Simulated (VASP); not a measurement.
Crystal: Pt.

```
Pt
1.0
     0.00000    1.97158    1.97158
     1.97158    0.00000    1.97158
     1.97158    1.97158    0.00000
Pt
1
Cartesian
  0.0000 0.0000 0.0000
```

* Program: VASP 6.6.1
* Task: relaxation of cell and atoms
* Functional: RPBE
* Potentials or basis: VASP PAW PBE potentials, release 64 (Pt)
* Cutoff: 500 eV
* k mesh: 8 × 8 × 8
* Occupations: gaussian, width 0.1 eV
* Spin: no spin polarisation

At the start: pressure 8.3 GPa; volume 15.33 Å³/atom.

Q: Where does the relaxation end?

A: Over 3 steps the energy falls by 12.6 meV/atom and the volume is 15.85 Å³/atom (+3.4 %); space group Fm-3m (No. 225, to 0.1 Å) before and after.

The path:
| step | energy change (eV) | largest force (eV/Å) | pressure (GPa) | volume (Å³) |
| --- | --- | --- | --- | --- |
| 1 | 0.0000 | 0.0000 | 8.32 | 15.33 |
| 2 | 0.0530 | 0.0000 | -14.40 | 17.16 |
| 3 | -0.0126 | 0.0000 | -0.25 | 15.85 |

Final structure:
```
CELL_PARAMETERS angstrom
0.00000 1.99383 1.99383
1.99383 0.00000 1.99383
1.99383 1.99383 0.00000
ATOMIC_POSITIONS crystal
Pt 0.00000 0.00000 0.00000
```

Caveat: the PAW data sets were made with another functional, which shifts forces and pressure a little.

Cost: a run of the RPBE cell relaxation behind this took 12 s of wall time on one MPI rank of Intel Xeon 8481C. Command: `mpirun -np 1 vasp_std > vasp.out`. The host was shared, so the time is rough.
